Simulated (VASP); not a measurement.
# VN (Fm-3m) in VASP: a series of runs

Runs on VN. Level: PBE. Tasks: single point, relaxation of cell and atoms.

Program: VASP 6.6.1. These are calculated values, not measurements. Logs are shortened: lines on timing, memory, paths and dates and some standing lists are left out, and cuts for length are marked.

**1. The cell of the first run**

Symmetry: Fm-3m, No. 225, cubic system. Conventional cell: a = 4.080 Å, b = 4.080 Å, c = 4.080 Å, α = 90.00°, β = 90.00°, γ = 90.00°. Within 2.7 Å of V (site symmetry m-3m) lie 6 N at 2.04 Å. Within 2.7 Å of N (site symmetry m-3m) lie 6 V at 2.04 Å.

**2. Single point, PBE**

INCAR

```
SYSTEM = VN
PREC     = Accurate       ! precision mode
ENCUT    = 600            ! plane-wave cutoff, eV
EDIFF    = 1E-6           ! SCF threshold, eV
ISMEAR   = 0              ! smearing method
SIGMA    = 0.1            ! smearing width, eV
LREAL    = .FALSE.        ! projectors in reciprocal space
LASPH    = .TRUE.         ! aspherical terms in the spheres
NELM     = 120            ! most SCF steps
ALGO     = Normal         ! electronic algorithm
ISIF     = 2              ! what is computed and relaxed
LWAVE    = .FALSE.        ! write WAVECAR
LCHARG   = .FALSE.        ! write CHGCAR
GGA      = PE             ! functional
NBANDS   = 16             ! bands
GGA_COMPAT= .FALSE.
```

KPOINTS

```
Automatic mesh
0
G
  8 8 8
  0 0 0
```

POSCAR

```
VN
1.0
    0.0000000000      2.0400000000      2.0400000000
    2.0400000000      0.0000000000      2.0400000000
    2.0400000000      2.0400000000      0.0000000000
V N
1 1
Direct
    0.0000000000      0.0000000000      0.0000000000
    0.5000000000      0.5000000000      0.5000000000
```

Potentials or basis: VASP PAW PBE potentials, release 64 (V_sv, N).

The run is started by

```bash
$ cat potpaw_PBE.64/V_sv/POTCAR potpaw_PBE.64/N/POTCAR > POTCAR
$ mpirun -np 1 vasp_std > vasp.out
```

OUTCAR:

```text
SYSTEM = VN
   PREC = Accurate
   ENCUT = 600
   EDIFF = 1E-6
   ISMEAR = 0
   LREAL = .FALSE.
   LASPH = .TRUE.
   NELM = 120
   ISIF = 2
   GGA = PE

 ion  position               nearest neighbor table
   1  0.000  0.000  0.000-   2 2.04   2 2.04   2 2.04   2 2.04   2 2.04   2 2.04
   2  0.500  0.500  0.500-   1 2.04   1 2.04   1 2.04   1 2.04   1 2.04   1 2.04

  LATTYP: Found a face centered cubic cell.
 ALAT       =     4.0800000000

  Lattice vectors:

 A1 = (   0.0000000000,   2.0400000000,   2.0400000000)
 A2 = (   2.0400000000,   0.0000000000,   2.0400000000)
 A3 = (   2.0400000000,   2.0400000000,   0.0000000000)

Analysis of symmetry for initial positions (statically):
=====================================================================
 Subroutine PRICEL returns:
 Original cell was already a primitive cell.

 Routine SETGRP: Setting up the symmetry group for a
 face centered cubic supercell.

 Subroutine GETGRP returns: Found 48 space group operations
 (whereof 48 operations were pure point group operations)
 out of a pool of 48 trial point group operations.

The static configuration has the point symmetry O_h .

Analysis of symmetry for dynamics (positions and initial velocities):
=====================================================================
 Subroutine PRICEL returns:
 Original cell was already a primitive cell.

 Routine SETGRP: Setting up the symmetry group for a
 face centered cubic supercell.

 Subroutine GETGRP returns: Found 48 space group operations
 (whereof 48 operations were pure point group operations)
 out of a pool of 48 trial point group operations.

The dynamic configuration has the point symmetry O_h .

 Subroutine INISYM returns: Found 48 space group operations
 (whereof 48 operations are pure point group operations),
 and found     1 'primitive' translations

----------------------------------------------------------------------------------------

                                     Primitive cell

  volume of cell :      16.9793

  direct lattice vectors                    reciprocal lattice vectors
     0.000000000  2.040000000  2.040000000    -0.245098039  0.245098039  0.245098039
     2.040000000  0.000000000  2.040000000     0.245098039 -0.245098039  0.245098039
     2.040000000  2.040000000  0.000000000     0.245098039  0.245098039 -0.245098039

  length of vectors
     2.884995667  2.884995667  2.884995667     0.424522257  0.424522257  0.424522257

  position of ions in fractional coordinates (direct lattice)
     0.000000000  0.000000000  0.000000000
     0.500000000  0.500000000  0.500000000

  ion indices of the primitive-cell ions
   primitive index   ion index
                 1           1
                 2           2

----------------------------------------------------------------------------------------

 KPOINTS: Automatic mesh

Automatic generation of k-mesh.
 Grid dimensions read from file:
 generate k-points for:    8    8    8

 Generating k-lattice:

  Cartesian coordinates                     Fractional coordinates (reciprocal lattice)
    -0.030637255  0.030637255  0.030637255     0.125000000  0.000000000  0.000000000
     0.030637255 -0.030637255  0.030637255     0.000000000  0.125000000  0.000000000
     0.030637255  0.030637255 -0.030637255     0.000000000  0.000000000  0.125000000

  Length of vectors
     0.053065282  0.053065282  0.053065282

  Shift w.r.t. Gamma in fractional coordinates (k-lattice)
     0.000000000  0.000000000  0.000000000

 Subroutine IBZKPT returns following result:
 ===========================================

 Found     29 irreducible k-points:

 Following reciprocal coordinates:
            Coordinates               Weight
  0.000000  0.000000  0.000000      1.000000
  0.125000  0.000000  0.000000      8.000000
  0.250000  0.000000  0.000000      8.000000
  0.375000  0.000000  0.000000      8.000000
  0.500000  0.000000  0.000000      4.000000
  0.125000  0.125000  0.000000      6.000000
[... 16 lines left out ...]
  0.500000  0.250000  0.125000     48.000000
 -0.375000  0.250000  0.125000     24.000000
 [... further k-points ...]
   k-points           NKPTS =     29   k-points in BZ     NKDIM =     29   number of bands    NBANDS=     16
   number of dos      NEDOS =    301   number of ions     NIONS =      2
   total plane-waves  NPLWV =  13824
   dimension x,y,z NGX =    24 NGY =   24 NGZ =   24
   dimension x,y,z NGXF=    48 NGYF=   48 NGZF=   48
   ions per type =               1   1
   NGX,Y,Z   is equivalent  to a cutoff of  13.83, 13.83, 13.83 a.u.
   NGXF,Y,Z  is equivalent  to a cutoff of  27.66, 27.66, 27.66 a.u.
 SYSTEM =  VN
   PREC   = accura    normal or accurate (medium, high low for compatibility)
   ISTART =      0    job   : 0-new  1-cont  2-samecut
   ICHARG =      2    charge: 1-file 2-atom 10-const
   ISPIN  =      1    spin polarized calculation?
   LNONCOLLINEAR =      F non collinear calculations
   LSORBIT =      F    spin-orbit coupling
   LASPH  =      T    aspherical Exc in radial PAW
   ENCUT  =  600.0 eV  44.10 Ry    6.64 a.u.   5.76  5.76  5.76*2*pi/ulx,y,z
   NELM   =    120;   NELMIN=  2; NELMDL= -5     # of ELM steps
   EDIFF  = 0.1E-05   stopping-criterion for ELM
   LREAL  =      F    real-space projection
   EDIFFG = 0.1E-04   stopping-criterion for IOM
   NSW    =      0    number of steps for IOM
   IBRION =     -1    ionic relax: 0-MD 1-quasi-New 2-CG
   NFREE  =      0    steps in history (QN), initial steepest desc. (CG)
   ISIF   =      2    stress and relaxation
   ISYM   =      2    0-nonsym 1-usesym 2-fastsym
   POTIM  = 0.5000    time-step for ionic-motion
   TEBEG  =    0.0;   TEEND  =   0.0 temperature during run
   PSTRESS=    0.0 pullay stress
   NELECT =      18.0000    total number of electrons
   NUPDOWN=      -1.0000    fix difference up-down
   EMIN   =  10.00;   EMAX   =-10.00  energy-range for DOS
   EFERMI =   0.00;   METHOD = LEGACY
   ISMEAR =     0;   SIGMA  =   0.10  broadening in eV -4-tet -1-fermi 0-gaus
   EFERMI_NEDOS =   21; number of points for ismear=-14 and -15
   IALGO  =     38    algorithm
   IMIX   =      4    mixing-type and parameters
     AMIX     =   0.40;   BMIX     =  1.00
     AMIX_MAG =   1.60;   BMIX_MAG =  1.00
  volume/ion in A,a.u.               =       8.49        57.29
  Fermi-wavevector in a.u.,A,eV,Ry     =   1.669266  3.154455 37.911932  2.786448
  Thomas-Fermi vector in A             =   2.754969
   LORBIT       =      0    0 simple, 1 ext, 2 COOP (PROOUT), +10 PAW based schemes
   GGA     = PE    functional components
   LHFCALC =     F    Hartree Fock is set to
   AEXX    =    0.0000 exact exchange contribution
   IVDW    =     0    specifies the selected vdW correction
   LEPSILON=     F    determine dielectric tensor
   LRPA    =     F    only Hartree local field effects (RPA)
 non-spin polarized calculation
 Gauss-broadening in eV      SIGMA  =   0.10
  energy-cutoff  :      600.00
  volume of cell :       16.98
 maximum number of plane-waves:       588
   NGX = 11   NGY = 11   NGZ = 11

 number of electron      18.0000006 magnetization

 Free energy of the ion-electron system (eV)
  ---------------------------------------------------
  ext. energy  EPLUGINS =         0.00000000
  ---------------------------------------------------
  free energy    TOTEN  =       -19.28913237 eV

  energy without entropy =      -19.27651559  energy(sigma->0) =      -19.28282398

 E-fermi :  12.4823     XC(G=0): -13.7822

 val. band max:       12.4417485434   @ k =   0.2500   0.0000   0.0000
 cond. band min:      12.4984657177   @ k =  -0.3750   0.2500   0.0000
 fundamental gap:      0.0567171743
 Fermi energy:        12.4823017180

 k-point     1 :       0.0000    0.0000    0.0000
  band No.  band energies     occupation
      1     -53.0001      2.00000
      2     -26.6170      2.00000
      3     -26.6170      2.00000
      4     -26.6170      2.00000
      5      -5.7724      2.00000
      6      10.1433      2.00000
[... 8 lines left out ...]
     15      26.5310      0.00000
     16      32.6757      0.00000

 k-point     2 :       0.1250    0.0000    0.0000
  band No.  band energies     occupation
      1     -52.9879      2.00000
      2     -26.7005      2.00000
      3     -26.6246      2.00000
      4     -26.6246      2.00000
      5      -5.4439      2.00000
      6       8.4877      2.00000
[... 8 lines left out ...]
     15      26.4053      0.00000
     16      32.2398      0.00000

 k-point     3 :       0.2500    0.0000    0.0000
  band No.  band energies     occupation
      1     -52.9582      2.00000
      2     -26.8979      2.00000
      3     -26.6427      2.00000
      4     -26.6427      2.00000
      5      -4.5670      2.00000
      6       6.1722      2.00000
[... 8 lines left out ...]
     15      25.7600      0.00000
     16      30.5026      0.00000

 k-point     4 :       0.3750    0.0000    0.0000
  band No.  band energies     occupation
      1     -52.9283      2.00000
      2     -27.0899      2.00000
      3     -26.6608      2.00000
      4     -26.6608      2.00000
      5      -3.4854      2.00000
      6       4.1744      2.00000
[... 8 lines left out ...]
     15      26.3217      0.00000
     16      28.3869      0.00000

 k-point     5 :       0.5000    0.0000    0.0000
  band No.  band energies     occupation
      1     -52.9159      2.00000
      2     -27.1679      2.00000
      3     -26.6682      2.00000
      4     -26.6682      2.00000
      5      -2.9174      2.00000
      6       3.3017      2.00000
[... 8 lines left out ...]
     15      27.0172      0.00000
     16      27.4596      0.00000

 k-point     6 :       0.1250    0.1250    0.0000
  band No.  band energies     occupation
      1     -52.9838      2.00000
      2     -26.6945      2.00000
      3     -26.6436      2.00000
      4     -26.6436      2.00000
      5      -5.3548      2.00000
      6       7.6445      2.00000
[... 8 lines left out ...]
     15      26.5541      0.00000
     16      31.6755      0.00000

 k-point     7 :       0.2500    0.1250    0.0000
  band No.  band energies     occupation
      1     -52.9600      2.00000
      2     -26.8393      2.00000
      3     -26.6699      2.00000
      4     -26.6588      2.00000
      5      -4.7219      2.00000
      6       6.1982      2.00000
[... 8 lines left out ...]
     15      26.0957      0.00000
     16      30.4300      0.00000

 k-point     8 :       0.3750    0.1250    0.0000
  band No.  band energies     occupation
      1     -52.9302      2.00000
      2     -27.0219      2.00000
      3     -26.6880      2.00000
      4     -26.6856      2.00000
      5      -3.7978      2.00000
      6       4.7716      2.00000
[... 8 lines left out ...]
     15      25.8620      0.00000
     16      28.3314      0.00000

 k-point     9 :       0.5000    0.1250    0.0000
  band No.  band energies     occupation
      1     -52.9119      2.00000
      2     -27.1295      2.00000
      3     -26.7154      2.00000
      4     -26.6875      2.00000
      5      -3.0906      2.00000
      6       3.7577      2.00000
[... 8 lines left out ...]
     15      26.4690      0.00000
     16      27.1582      0.00000
[... 172 lines left out ...]
 k-point    19 :       0.5000    0.3750    0.0000
  band No.  band energies     occupation
      1     -52.8928      2.00000
      2     -27.0549      2.00000
      3     -26.8236      2.00000
      4     -26.7794      2.00000
      5      -3.8167      2.00000
      6       5.4944      2.00000
[... 8 lines left out ...]
     15      25.1803      0.00000
     16      26.2472      0.00000

 k-point    20 :      -0.3750    0.3750    0.0000
  band No.  band energies     occupation
      1     -52.8909      2.00000
      2     -27.0042      2.00000
      3     -26.9210      2.00000
      4     -26.7526      2.00000
      5      -3.5085      2.00000
      6       5.7405      2.00000
[... 8 lines left out ...]
     15      24.6701      0.00000
     16      25.6551      0.00000

 k-point    21 :       0.5000    0.5000    0.0000
  band No.  band energies     occupation
      1     -52.8888      2.00000
      2     -27.0855      2.00000
      3     -26.7984      2.00000
      4     -26.7984      2.00000
      5      -3.9526      2.00000
      6       5.6413      2.00000
[... 8 lines left out ...]
     15      25.1645      0.00000
     16      26.7524      0.00000

 k-point    22 :       0.3750    0.2500    0.1250
  band No.  band energies     occupation
      1     -52.9361      2.00000
      2     -26.9353      2.00000
      3     -26.7422      2.00000
      4     -26.6717      2.00000
      5      -4.1327      2.00000
      6       5.2723      2.00000
[... 8 lines left out ...]
     15      25.6020      0.00000
     16      28.0522      0.00000

 k-point    23 :       0.5000    0.2500    0.1250
  band No.  band energies     occupation
      1     -52.9122      2.00000
      2     -27.0365      2.00000
      3     -26.7933      2.00000
      4     -26.6985      2.00000
      5      -3.4848      2.00000
      6       4.6015      2.00000
[... 8 lines left out ...]
     15      25.3966      0.00000
     16      26.9050      0.00000

 k-point    24 :      -0.3750    0.2500    0.1250
  band No.  band energies     occupation
      1     -52.9022      2.00000
      2     -27.0805      2.00000
      3     -26.8066      2.00000
      4     -26.7148      2.00000
      5      -3.1922      2.00000
      6       4.3145      2.00000
[... 8 lines left out ...]
     15      25.7311      0.00000
     16      26.7055      0.00000

 [... further k-points ...]
[... 5 lines left out ...]
  --------------------------------------------------------------------------------------
  -------------------------------------------------------------------------------------
  Total        1.0208972      1.0208972      1.0208972      0.0000000      0.0000000      0.0000000
  in kB       96.3323366     96.3323366     96.3323366      0.0000000      0.0000000      0.0000000
  external PRESSURE =      96.3323366 kB  Pullay stress =       0.0000000 kB

 VOLUME and BASIS-vectors are now :
 -----------------------------------------------------------------------------
  energy-cutoff  :      600.00
  volume of cell :       16.98
      direct lattice vectors                 reciprocal lattice vectors
     0.000000000  2.040000000  2.040000000    -0.245098039  0.245098039  0.245098039
     2.040000000  0.000000000  2.040000000     0.245098039 -0.245098039  0.245098039
     2.040000000  2.040000000  0.000000000     0.245098039  0.245098039 -0.245098039

 POSITION                                       TOTAL-FORCE (eV/Angst)
 -----------------------------------------------------------------------------------
      0.00000      0.00000      0.00000        -0.000000     -0.000000     -0.000000
      2.04000      2.04000      2.04000         0.000000      0.000000      0.000000
 -----------------------------------------------------------------------------------
    total drift:                                0.000000     -0.000000     -0.000000

  FREE ENERGIE OF THE ION-ELECTRON SYSTEM (eV)
  ---------------------------------------------------
  free  energy   TOTEN  =       -19.2891323739 eV

  energy  without entropy=      -19.2765155877  energy(sigma->0) =      -19.28282398
```

Wall time 12 s (1 thread of Intel Xeon 8259CL, shared host); peak memory 0.14 GiB.

What came out:

```
Free energy            : -19.2891 eV
Pressure               : 9.6 GPa
Band gap on the k mesh : zero (bands 9 and 10 overlap by 2.23 eV)
```

Caveat: the cell stands under pressure; the run has no spin polarisation. With open d or f shells a metallic result of PBE can be an artefact of self-interaction; +U or a hybrid may open a gap.

(Continued in part 2 of 2.)
